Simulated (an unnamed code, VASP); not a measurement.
**Two plane-wave programs on Si2Sb5Se**

Contents of INCAR:

```
PREC = Accurate
ENCUT = 520
EDIFF = 1E-6
ISMEAR = 0
SIGMA = 0.2
LREAL = False
LASPH = True
NELM = 60
ALGO = Normal
ISIF = 2
LWAVE = False
LCHARG = True
GGA = PE
LELF = True
LVHAR = True
NBANDS = 30
```

KPOINTS

```
Automatic mesh
0
Gamma
  6 6 2
```

Contents of POSCAR:

```
Si2Sb5Se
1.0
    4.1506787917      0.0000000000      0.0000000000
   -2.0753393959      3.5945932766      0.0000000000
    0.0000000000      0.0000000000     16.6573148737
Si Sb Se
2 5 1
Direct
    0.3333333333      0.6666666667      0.0933707107
    0.3333333333      0.6666666667      0.2362936365
    0.0000000000      0.0000000000      0.0228784742
    0.0000000000      0.0000000000      0.7282804753
    0.3333333333      0.6666666667      0.8254235564
    0.3333333333      0.6666666667      0.4765337051
    0.6666666667      0.3333333333      0.5735988295
    0.0000000000      0.0000000000      0.2786206122
```

Input for the unnamed code:

```yaml
crystal:
  lattice:
    - [4.1506787917, 0.0, 0.0]
    - [-2.0753393959, 3.5945932766, 0.0]
    - [0.0, 0.0, 16.6573148737]
  atoms:
    - { symbol: Si, position: [0.3333333333, 0.6666666667, 0.0933707107] }
    - { symbol: Si, position: [0.3333333333, 0.6666666667, 0.2362936365] }
    - { symbol: Sb, position: [0.0, 0.0, 0.0228784742] }
    - { symbol: Sb, position: [0.0, 0.0, 0.7282804753] }
    - { symbol: Sb, position: [0.3333333333, 0.6666666667, 0.8254235564] }
    - { symbol: Sb, position: [0.3333333333, 0.6666666667, 0.4765337051] }
    - { symbol: Sb, position: [0.6666666667, 0.3333333333, 0.5735988295] }
    - { symbol: Se, position: [0.0, 0.0, 0.2786206122] }
basis:
  ecutwfc: 420
kpoints:
  mp_grid: { grid: [6, 6, 2] }
hamiltonian:
  xc: pbe
scf:
  occupations: { method: gaussian, width: 0.2 }
  lower_state_search: "off"
output:
  forces: true
  stress: true
  eigenvalues: true
```

Alike in both runs: task single point; functional PBE; k mesh 6 × 6 × 2; occupations gaussian, width 0.2 eV; no spin polarisation.

|  | VASP | unnamed code |
| --- | --- | --- |
| version | VASP 6.6.1 | unnamed code |
| potentials or method | VASP PAW PBE potentials, release 64 (Si, Sb, Se) | scalar-relativistic, plane waves, PAW |
| plane-wave cutoff (eV) | 520 | 420 |
| valence electrons in the cell | 39 | 99 |

The unnamed code gave:

* gap on the k mesh at the Fermi level (eV): none
* pressure (GPa): 0.2
* traceless stress, the component that is largest in VASP (GPa): -0.22
* rms of the force components (eV/Å): 0.045

Estimate VASP's values.

gap on the k mesh at the Fermi level (eV): none; pressure (GPa): 0.3; traceless stress, the component that is largest in VASP (GPa): -0.20; rms of the force components (eV/Å): 0.046.

Atom by atom the forces differ by 0.031 eV/Å (rms over components). A gap of «none» marks a metal or a gap that the smearing closes. VASP's potentials hold 39 valence electrons a cell and the unnamed code's 99, so a difference there can come from the potentials and not from the codes.

Spin-orbit coupling is off throughout.

Cost of the runs:

|  | unnamed code | VASP |
| --- | --- | --- |
| wall time | 14 s | not given |
| run on | 1 thread | 1 core |
| processor | Intel Xeon Platinum 8488C (Sapphire Rapids) | AMD EPYC 9R45 (Zen 5) |
| launch command | `dft run input.yaml --threads 1 --pin off --max-ram 2560MiB --backend cpu --events-out ev --progress --plain --runs-dir out` | `mpirun -np 1 vasp_std > vasp.out` |

Each run was timed once on a host shared with other jobs, which can slow it. A run may also have computed things that aren't shown. The unnamed code was a development build.
